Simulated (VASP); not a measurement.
KTaO3:

```
K Ta O
1.0
     3.98830    0.00000    0.00000
     0.00000    3.98830    0.00000
     0.00000    0.00000    3.98830
K Ta O
1 1 3
Cartesian
  1.9942 1.9942 1.9942
  0.0000 0.0000 0.0000
  1.9942 0.0000 0.0000
  0.0000 1.9942 0.0000
  0.0000 0.0000 1.9942
```

Program: VASP 6.6.1. Alike in all runs: task electric field gradients; potentials or basis VASP PAW PBE potentials, release 64 (K_sv, Ta_pv, O); no spin polarisation; cell as given; smearing fermi-dirac 0.02 eV.

Problem. Order these runs on this cell by their band gap on the k mesh, lowest first.
A. level r2SCAN; k mesh 6 × 6 × 6; cutoff (eV) 580
B. level PBEsol; k mesh 4 × 4 × 4; cutoff (eV) 520
C. level PBEsol; k mesh 3 × 3 × 3; cutoff (eV) 520

Solution. B (2.07 eV), C (2.30 eV), A (2.60 eV).

Caveats: some runs use coarse meshes; spin-orbit coupling is left out, which moves the levels of the heavy elements; an odd mesh through Γ misses points on the zone boundary, where band edges can lie (at least some runs).

A k mesh can miss the band edges, odd and even meshes differently.

Time and hardware: 3 timed runs behind this (inputs of 5 atoms) needed 25 s to 4.2 min of wall time each, on one MPI rank of Intel Xeon 8259CL. Launch command: `mpirun -np 1 vasp_std > vasp.out`. The hosts were shared, so the times are rough.
